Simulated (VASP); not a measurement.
Here is a VASP 6.6.1 calculation.

The input INCAR:

```
PREC     = Accurate       # precision mode
ENCUT    = 520            # plane-wave cutoff, eV
EDIFF    = 1E-6           # SCF threshold, eV
ISMEAR   = -1             # smearing method
SIGMA    = 0.1            # smearing width, eV
LREAL    = False          # projectors in reciprocal space
LASPH    = True           # aspherical terms in the spheres
NELM     = 80             # most SCF steps
ALGO     = Normal         # electronic algorithm
ISIF     = 2              # what is computed and relaxed
LWAVE    = False          # write WAVECAR
LCHARG   = False          # write CHGCAR
GGA      = PE             # functional
NBANDS   = 22             # bands
```

Contents of KPOINTS:

```
regular mesh
0
Gamma
  9 9 9
```

The input POSCAR:

```
K2BC2
1.0
    0.0000000000      3.8715070000      0.0000000000
    3.8715070000      0.0000000000      0.0000000000
    1.9357530000      1.9357530000     -6.2125820000
B K C
1 2 2
Direct
    0.0000000000      0.0000000000      0.0000000000
    0.3475900000      0.3475900000      0.3048200000
    0.6524100000      0.6524100000      0.6951800000
    0.1381600000      0.1381600000      0.7236800000
    0.8618400000      0.8618400000      0.2763200000
```

Potentials or basis: VASP PAW PBE potentials, release 64 (B, K_sv, C).

The run is started by

```bash
$ cat potpaw_PBE.64/B/POTCAR potpaw_PBE.64/K_sv/POTCAR potpaw_PBE.64/C/POTCAR > POTCAR
$ mpirun -np 1 vasp_std > vasp.out
```

(1) Estimate the pressure.

(2) Estimate the largest force.

Results:

(1) -1.6 GPa.

(2) 6.511 eV/Å.

Caveat: the stress differs along the axes, from -22 to 9 GPa; an odd number of electrons without spin polarisation forces a metal; a magnetic or distorted state may lie lower.

Run time: the PBE single point behind this (5 atoms in its input) took 2.1 min of wall time on one MPI rank of AMD EPYC 7R13 (Zen 3). The host was shared with other jobs, which can slow a run.
